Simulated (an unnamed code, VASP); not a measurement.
**Two plane-wave programs on HPt6**

```xyz
14
Lattice="5.6146 0.0000 0.0000 -2.8073 4.8624 0.0000 0.0000 0.0000 22.6197" Properties=species:S:1:pos:R:3 pbc="T T T"
Pt    1.4036    0.8104    4.0000
Pt    0.0000    3.2416    4.0000
Pt    4.2109    0.8104    4.0000
Pt    2.8073    3.2416    4.0000
Pt    0.0000    1.6208    6.3100
Pt   -1.4036    4.0520    6.3100
Pt    2.8073    1.6208    6.3100
Pt    1.4036    4.0520    6.3100
Pt    0.0000    0.0000    8.6197
Pt   -1.4036    2.4312    8.6197
Pt    2.8073    0.0000    8.6197
Pt    1.4036    2.4312    8.6197
H     0.0000    1.8407   11.2197
H     0.0000    3.0217   11.2197
```

Alike in both runs: task single point; functional PBE; k mesh 6 × 6 × 1; occupations gaussian, width 0.1 eV; no spin polarisation.

|  | VASP | unnamed code |
| --- | --- | --- |
| version | VASP 6.6.1 | unnamed code |
| potentials or method | VASP PAW PBE potentials, release 64 (Pt, H) | scalar-relativistic, plane waves, PAW |
| plane-wave cutoff (eV) | 520 | 420 |
| valence electrons in the cell | 122 | 218 |

```tsv
	VASP	unnamed code	unnamed code less VASP
gap on the k mesh at the Fermi level (eV)	none	none	-
rms of the force components (eV/Å)	0.934	0.934	-0.0003
```

Atom by atom the forces differ by 0.009 eV/Å (rms over components). A gap of «none» marks a metal or a gap that the smearing closes. The functional is the same, so the differences come from potentials, cutoffs and numerics. VASP's potentials hold 122 valence electrons a cell and the unnamed code's 218, so a difference there can come from the potentials and not from the codes.

Neither program's run includes spin-orbit coupling.

How long it took:

- unnamed code: 28 s of wall time on 4 threads of an Arm Neoverse V1, started by `dft run input.yaml --threads 4 --pin off --max-ram 12288MiB --backend cpu --events-out ev --progress --plain --runs-dir out`.

Each time is that of a single run on a shared host, so it is rough. A run may also have computed things that aren't shown. The unnamed code was a development build. These times show the scale of the cost.
